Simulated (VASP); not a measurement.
Na4Li7S2Cl7, 20 atoms in the cell. The cell holds a disordered packing, 20 atoms: a = 7.474 Å, b = 7.370 Å, c = 7.557 Å, α = 90.99°, β = 91.66°, γ = 89.35°. 

```yaml
Program: VASP 6.6.1
Task: single point
Functional: PBE
Dispersion: D3(BJ)
Potentials_or_basis: VASP PAW PBE potentials, release 64 (Na_pv, S, Li_sv, Cl)
Cutoff: 520 eV
k_mesh: 3 × 3 × 3
Occupations: fermi-dirac, width 0.112 eV
Spin: no spin polarisation
Dipole_correction: no
Further_INCAR_settings: LREAL = Auto; ALGO = Normal; EDIFF = 1e-06; NBANDS = 71
```

Potentials or basis: VASP PAW PBE potentials, release 64 (Na_pv, S, Li_sv, Cl).

Run with:

```console
$ cat potpaw_PBE.64/Na_pv/POTCAR potpaw_PBE.64/S/POTCAR potpaw_PBE.64/Li_sv/POTCAR potpaw_PBE.64/Cl/POTCAR > POTCAR
$ mpirun -np 1 vasp_std > vasp.out
```

Hardware: 1 thread of Intel(R) Xeon(R) Platinum 8488C (Sapphire Rapids) (shared host).

**Question.** Estimate the wall time of this run.

**Answer.** Wall time 7.9 min on 1 thread of Intel(R) Xeon(R) Platinum 8488C (Sapphire Rapids), on a shared host, peak memory 0.58 GiB. Counts: scf iterations 16, k points 14.
